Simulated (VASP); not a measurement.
# Te4Pt in VASP: single point with PBE+D3(BJ)

Aim: the single point of Te4Pt with PBE+D3(BJ).

Everything below comes from runs of VASP 6.6.1. Logs are shortened: lines on timing, memory, paths and dates and some standing lists are left out, and cuts for length are marked.

### Step 1. The cell of the first run

The cell holds a slab with vacuum, 5 atoms: a = 4.053 Å, b = 4.053 Å, c = 22.463 Å, α = 90.00°, β = 90.00°, γ = 120.00°.

### Step 2. Single point, PBE+D3(BJ), non-collinear spin, zero start, spin-orbit coupling

INCAR reads:

```
PREC     = Accurate       # precision mode
ENCUT    = 400            # plane-wave cutoff, eV
EDIFF    = 1E-6           # SCF threshold, eV
ISMEAR   = 0              # smearing method
SIGMA    = 0.1            # smearing width, eV
LREAL    = F              # projectors in reciprocal space
LASPH    = T              # aspherical terms in the spheres
NELM     = 200            # most SCF steps
ALGO     = Normal         # electronic algorithm
ISIF     = 2              # what is computed and relaxed
LWAVE    = F              # write WAVECAR
LCHARG   = F              # write CHGCAR
MAGMOM   = 0 0 0 0 0 0 0 0 0 0 0 0 0 0 0 # initial moments
LORBIT   = 11             # projections on sites
LSORBIT  = T              # spin-orbit coupling
GGA_COMPAT= F            
LORBMOM  = T            
LMAXMIX  = 4              # l up to which the mixer works
LDIPOL   = T            
IDIPOL   = 3            
DIPOL    = 0.5 0.5 0.500
GGA      = PE             # functional
IVDW     = 12             # dispersion correction
NBANDS   = 49             # bands
NELMDL   = -8
```

KPOINTS reads:

```
Automatic mesh
0
Gamma
  9 9 1
```

POSCAR reads:

```
Te4Pt
1.0
    4.0533413749      0.0000000000      0.0000000000
   -2.0266706875      3.5102966009      0.0000000000
    0.0000000000      0.0000000000     22.4627295320
Te Pt
4 1
Direct
    0.3333333333      0.6666666667      0.3425743214
    0.6666666667      0.3333333333      0.4352694202
    0.3333333333      0.6666666667      0.5647305800
    0.6666666667      0.3333333333      0.6574256780
    0.0000000000      0.0000000000      0.5000000004
```

Potentials or basis: VASP PAW PBE potentials, release 64 (Te, Pt).

Run with:

```
$ cat potpaw_PBE.64/Te/POTCAR potpaw_PBE.64/Pt/POTCAR > POTCAR
$ mpirun -np 1 vasp_ncl > vasp.out
```

OUTCAR:

```text
PREC = Accurate
   ENCUT = 400
   EDIFF = 1E-6
   ISMEAR = 0
   LREAL = F
   LASPH = T
   NELM = 200
   ISIF = 2
   LORBIT = 11
   LSORBIT = T
   GGA = PE
   IVDW = 12
   NELMDL = -8
 IVDW          = 12

 ion  position               nearest neighbor table
   1  0.333  0.667  0.343-   2 3.13   2 3.13   2 3.13
   2  0.667  0.333  0.435-   5 2.76   5 2.76   5 2.76   1 3.13   1 3.13   1 3.13
   3  0.333  0.667  0.565-   5 2.76   5 2.76   5 2.76   4 3.13   4 3.13   4 3.13
   4  0.667  0.333  0.657-   3 3.13   3 3.13   3 3.13
   5  0.000  0.000  0.500-   3 2.76   3 2.76   3 2.76   2 2.76   2 2.76   2 2.76

  LATTYP: Found a hexagonal cell.
 ALAT       =     4.0533413749
 C/A-ratio  =     5.5417808308

  Lattice vectors:

 A1 = (   4.0533413749,   0.0000000000,   0.0000000000)
 A2 = (  -2.0266706875,   3.5102966009,   0.0000000000)
 A3 = (   0.0000000000,   0.0000000000,  22.4627295320)

Analysis of symmetry for initial positions (statically):
=====================================================================
 Subroutine PRICEL returns:
 Original cell was already a primitive cell.

 Routine SETGRP: Setting up the symmetry group for a
 hexagonal supercell.

 Subroutine GETGRP returns: Found 12 space group operations
 (whereof 12 operations were pure point group operations)
 out of a pool of 24 trial point group operations.

The static configuration has the point symmetry D_3d.

Analysis of symmetry for dynamics (positions and initial velocities):
=====================================================================
 Subroutine PRICEL returns:
 Original cell was already a primitive cell.

 Routine SETGRP: Setting up the symmetry group for a
 hexagonal supercell.

 Subroutine GETGRP returns: Found 12 space group operations
 (whereof 12 operations were pure point group operations)
 out of a pool of 24 trial point group operations.

The dynamic configuration has the point symmetry D_3d.

Analysis of structural, dynamic, and magnetic symmetry:
=====================================================================
 Subroutine PRICEL returns:
 Original cell was already a primitive cell.

 Routine SETGRP: Setting up the symmetry group for a
 hexagonal supercell.

 Subroutine GETGRP returns: Found 12 space group operations
 (whereof 12 operations were pure point group operations)
 out of a pool of 24 trial point group operations.

The overall configuration has the point symmetry D_3d.

 Subroutine INISYM returns: Found 12 space group operations
 (whereof 12 operations are pure point group operations),
 and found     1 'primitive' translations

----------------------------------------------------------------------------------------

                                     Primitive cell

  volume of cell :     319.6094

  direct lattice vectors                    reciprocal lattice vectors
     4.053341375  0.000000000  0.000000000     0.246710037  0.142438106  0.000000000
    -2.026670687  3.510296601  0.000000000     0.000000000  0.284876212  0.000000000
     0.000000000  0.000000000 22.462729532     0.000000000  0.000000000  0.044518187

  length of vectors
     4.053341375  4.053341375 22.462729532     0.284876212  0.284876212  0.044518187

  position of ions in fractional coordinates (direct lattice)
     0.333333333  0.666666667  0.342574321
     0.666666667  0.333333333  0.435269420
     0.333333333  0.666666667  0.564730580
     0.666666667  0.333333333  0.657425678
     0.000000000  0.000000000  0.500000000

  ion indices of the primitive-cell ions
   primitive index   ion index
                 1           1
                 2           2
                 3           3
                 4           4
                 5           5

----------------------------------------------------------------------------------------

 KPOINTS: Automatic mesh

Automatic generation of k-mesh.
 Grid dimensions read from file:
 generate k-points for:    9    9    1

 Generating k-lattice:

  Cartesian coordinates                     Fractional coordinates (reciprocal lattice)
     0.027412226  0.015826456  0.000000000     0.111111111 -0.000000000  0.000000000
     0.000000000  0.031652912  0.000000000     0.000000000  0.111111111  0.000000000
     0.000000000  0.000000000  0.044518187     0.000000000  0.000000000  1.000000000

  Length of vectors
     0.031652912  0.031652912  0.044518187
[... 80 lines left out ...]

 dipolmoment           0.000000      0.000000      0.000000 electrons x Angstroem

 number of electron      34.0000005 magnetization      -0.0000000      0.0000000      0.0000000

 number of electron      34.0000005 magnetization      -0.0000000      0.0000000     -0.0000000

 dipolmoment           0.000000      0.000000     -0.000000 electrons x Angstroem

 Free energy of the ion-electron system (eV)
  ---------------------------------------------------
  ext. energy  EPLUGINS =         0.00000000
  ---------------------------------------------------
  free energy    TOTEN  =       -19.15282771 eV

  energy without entropy =      -19.10807413  energy(sigma->0) =      -19.13045092

 E-fermi :   0.3110     XC(G=0):  -4.9947

 val. band max:        0.3104081275   @ k =   0.3333   0.2222   0.0000
 cond. band min:       0.3239172132   @ k =   0.3333   0.1111   0.0000
 fundamental gap:      0.0135090857
 Fermi energy:         0.3109694694

 k-point     1 :       0.0000    0.0000    0.0000
  band No.  band energies     occupation
      1     -13.2579      1.00000
      2     -13.2579      1.00000
      3     -12.4069      1.00000
      4     -12.4069      1.00000
      5     -10.2954      1.00000
      6     -10.2954      1.00000
[... 577 lines left out ...]
     45       7.0705      0.00000
     46       7.0705      0.00000
 [bands above 46 left out]

------------------------ aborting loop because EDIFF is reached ----------------------------------------

 vacuum level on the upper side and lower side of the slab       (xc-potential included)        -0.365        -0.365

 Edisp (eV)   -2.09558

 E8    (eV) :    -1.0003

  FORCE on cell =-STRESS in cart. coord.  units (eV):
  Direction    XX          YY          ZZ          XY          YZ          ZX
  --------------------------------------------------------------------------------------
  -------------------------------------------------------------------------------------
  Total      -3.57361    -3.57361     0.24782     0.00000    -0.00000    -0.00000
  in kB     -17.91424   -17.91424     1.24229     0.00000    -0.00000    -0.00000
  external pressure =      -11.53 kB  Pullay stress =        0.00 kB

 VOLUME and BASIS-vectors are now :
 -----------------------------------------------------------------------------
  energy-cutoff  :      400.00
  volume of cell :      319.61
      direct lattice vectors                 reciprocal lattice vectors
     4.053341375  0.000000000  0.000000000     0.246710037  0.142438106  0.000000000
    -2.026670687  3.510296601  0.000000000     0.000000000  0.284876212  0.000000000
     0.000000000  0.000000000 22.462729532     0.000000000  0.000000000  0.044518187

 POSITION                                       TOTAL-FORCE (eV/Angst)
 -----------------------------------------------------------------------------------
     -0.00000      2.34020      7.69515         0.000000     -0.000000     -0.082050
      2.02667      1.17010      9.77734        -0.000000     -0.000000      0.105241
     -0.00000      2.34020     12.68539         0.000000      0.000000     -0.105241
      2.02667      1.17010     14.76758        -0.000000      0.000000      0.082050
      0.00000      0.00000     11.23136         0.000000      0.000000      0.000000
 -----------------------------------------------------------------------------------
    total drift:                               -0.000000      0.000000     -0.000003

  FREE ENERGIE OF THE ION-ELECTRON SYSTEM (eV)
  ---------------------------------------------------
  free  energy   TOTEN  =       -21.2484030963 eV

  energy  without entropy=      -21.2036495196  energy(sigma->0) =      -21.22602631

 vacuum level on the upper side and lower side of the slab         4.941         4.941

 orbital moment (x)

 # of ion     p       d       tot
 ----------------------------------------
  1         0.000   0.000   0.000
  2         0.000  -0.000   0.000
  3         0.000  -0.000   0.000
  4         0.000   0.000   0.000
  5         0.000  -0.000  -0.000
 ----------------------------------------
            0.000  -0.000   0.000

 orbital moment (y)

 # of ion     p       d       tot
 ----------------------------------------
  1        -0.000   0.000  -0.000
  2        -0.000  -0.000  -0.000
  3        -0.000  -0.000  -0.000
  4        -0.000   0.000  -0.000
  5         0.000   0.000   0.000
 ----------------------------------------
           -0.000  -0.000  -0.000

 orbital moment (z)

 # of ion     p       d       tot
 ----------------------------------------
  1         0.000   0.000   0.000
  2         0.000  -0.000  -0.000
  3         0.000  -0.000  -0.000
  4         0.000   0.000   0.000
  5         0.000  -0.000  -0.000
 ----------------------------------------
            0.000  -0.000  -0.000

 Spin-Orbit-Coupling matrix elements

 Ion:    1  E_soc:     -0.3072143
 l=   1
     0.0000000    -0.0494711    -0.0544791
    -0.0494711     0.0000000    -0.0494711
    -0.0544791    -0.0494711     0.0000000
 l=   2
     0.0000000    -0.0000142     0.0000000    -0.0000142    -0.0000553
    -0.0000142     0.0000000    -0.0000282    -0.0000175    -0.0000142
     0.0000000    -0.0000282     0.0000000    -0.0000282     0.0000000
    -0.0000142    -0.0000175    -0.0000282     0.0000000    -0.0000142
    -0.0000553    -0.0000142     0.0000000    -0.0000142     0.0000000
 l=   3
     0.0000000     0.0000000     0.0000000     0.0000000     0.0000000     0.0000000     0.0000000
     0.0000000     0.0000000     0.0000000     0.0000000     0.0000000     0.0000000     0.0000000
     0.0000000     0.0000000     0.0000000     0.0000000     0.0000000     0.0000000     0.0000000
     0.0000000     0.0000000     0.0000000     0.0000000     0.0000000     0.0000000     0.0000000
[... 69 lines left out ...]
 l=   2
     0.0000000    -0.0157599     0.0000000    -0.0157599    -0.0594961
    -0.0157599     0.0000000    -0.0435934    -0.0172457    -0.0157599
     0.0000000    -0.0435934     0.0000000    -0.0435934     0.0000000
    -0.0157599    -0.0172457    -0.0435934     0.0000000    -0.0157599
    -0.0594961    -0.0157599     0.0000000    -0.0157599     0.0000000
 l=   3
     0.0000000     0.0000000     0.0000000     0.0000000     0.0000000     0.0000000     0.0000000
     0.0000000     0.0000000     0.0000000     0.0000000     0.0000000     0.0000000     0.0000000
     0.0000000     0.0000000     0.0000000     0.0000000     0.0000000     0.0000000     0.0000000
     0.0000000     0.0000000     0.0000000     0.0000000     0.0000000     0.0000000     0.0000000
     0.0000000     0.0000000     0.0000000     0.0000000     0.0000000     0.0000000     0.0000000
     0.0000000     0.0000000     0.0000000     0.0000000     0.0000000     0.0000000     0.0000000
     0.0000000     0.0000000     0.0000000     0.0000000     0.0000000     0.0000000     0.0000000

 total charge

# of ion       s       p       d       tot
------------------------------------------
    1        1.415   1.831   0.021   3.267
    2        1.418   1.746   0.095   3.259
    3        1.418   1.746   0.095   3.259
    4        1.415   1.831   0.021   3.267
    5        0.691   0.497   8.142   9.330
--------------------------------------------------
tot          6.357   7.652   8.374  22.383

 magnetization (x)

# of ion       s       p       d       tot
------------------------------------------
    1       -0.000   0.000   0.000   0.000
    2        0.000   0.000  -0.000   0.000
    3        0.000   0.000  -0.000   0.000
    4       -0.000   0.000   0.000   0.000
    5        0.000  -0.000  -0.000  -0.000
--------------------------------------------------
tot          0.000   0.000  -0.000   0.000

 magnetization (y)

# of ion       s       p       d       tot
------------------------------------------
    1       -0.000   0.000  -0.000  -0.000
    2       -0.000   0.000   0.000  -0.000
    3       -0.000   0.000   0.000  -0.000
    4        0.000   0.000  -0.000   0.000
    5        0.000   0.000   0.000   0.000
--------------------------------------------------
tot         -0.000   0.000   0.000  -0.000

 magnetization (z)

# of ion       s       p       d       tot
------------------------------------------
    1        0.000   0.000   0.000   0.000
    2        0.000   0.000   0.000   0.000
    3        0.000   0.000   0.000   0.000
    4        0.000   0.000   0.000   0.000
    5        0.000  -0.000   0.000   0.000
--------------------------------------------------
tot          0.000  -0.000   0.000   0.000
```

It took 5.8 min on 1 thread of Intel Xeon 6975P-C (Granite Rapids), shared host; peak memory 0.83 GiB.

What came out:

| Item | Value |
| --- | --- |
| Free energy | -21.2484 eV |
| Largest force | 0.105 eV/Å |
| Net moment | 0.00 μB per cell |
| Valence electrons inside the program's atomic spheres | Te 3.27, 3.26 (each value once); Pt 9.33 |
| Dispersion energy per atom | -0.419 eV |

Forces in eV/Å, atoms in the order of the input:
```
Te   0.000  0.000 -0.082
Te   0.000  0.000  0.105
Te   0.000  0.000 -0.105
Te   0.000  0.000  0.082
Pt   0.000  0.000  0.000
```

Moments on the atoms (μB; x, y, z):
```
Te  0.00 0.00 0.00
Te  0.00 0.00 0.00
Te  0.00 0.00 0.00
Te  0.00 0.00 0.00
Pt  0.00 0.00 0.00
```
